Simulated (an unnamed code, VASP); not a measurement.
**Ir in VASP and in the unnamed code**

INCAR

```
  PREC = Accurate
  ENCUT = 500
  EDIFF = 1E-6
  ISMEAR = 0
  SIGMA = 0.15
  LREAL = F
  LASPH = T
  NELM = 120
  ALGO = Normal
  ISIF = 2
  LWAVE = F
  LCHARG = F
  GGA = CA
  NBANDS = 14
  GGA_COMPAT = F
```

The input KPOINTS:

```
regular mesh
0
Gamma
  22 22 22
```

POSCAR

```
Ir
1.0
    0.0000000000      1.9386808618      1.9386808618
    1.9386808618      0.0000000000      1.9386808618
    1.9386808618      1.9386808618      0.0000000000
Ir
1
Direct
    0.0000000000      0.0000000000      0.0000000000
```

Input for the unnamed code:

```yaml
crystal:
  lattice:
    - [0.0, 1.9386808618, 1.9386808618]
    - [1.9386808618, 0.0, 1.9386808618]
    - [1.9386808618, 1.9386808618, 0.0]
  atoms:
    - { symbol: Ir, position: [0.0, 0.0, 0.0] }
basis:
  ecutwfc: 420
kpoints:
  mp_grid: { grid: [22, 22, 22] }
hamiltonian:
  xc: lda
  pseudopotentials: { kind: paw, paw: { folder: soft_1 } }
scf:
  occupations: { method: gaussian, width: 0.15 }
output:
  forces: true
  stress: true
  eigenvalues: true
  write_density: true
  write_potential: true
  elf: true
  volumetric_format: npy
```

Alike in both runs: task single point; functional LDA; k mesh 22 × 22 × 22; occupations gaussian, width 0.15 eV; no spin polarisation.

```csv
,VASP,unnamed code
version,VASP 6.6.1,unnamed code
potentials or method,"VASP PAW LDA potentials, release 64 (Ir_sv_GW), cutoff 500 eV","scalar-relativistic, plane waves, PAW"
valence electrons in the cell,17,17
```

|  | VASP | unnamed code | unnamed code less VASP |
| --- | --- | --- | --- |
| gap on the k mesh at the Fermi level (eV) | none | none | - |
| pressure (GPa) | -20.1 | -18.3 | +1.77 |

LDA's correlation is that of Perdew and Zunger in VASP and of Perdew and Wang (1992) in the unnamed code. A gap of «none» marks a metal or a gap that the smearing closes.

Spin-orbit coupling is off throughout.

Run times:

- unnamed code: 4.8 s of wall time on 1 thread of an Intel Xeon Platinum 8223CL (Skylake/Cascade Lake), started by `dft run input.yaml --threads 1 --pin off --max-ram 2048MiB --backend cpu --events-out ev --progress --plain --runs-dir out`.

Each run was timed once on a shared host, so it is rough. A time includes anything else that the run computed. The unnamed code was a development build.
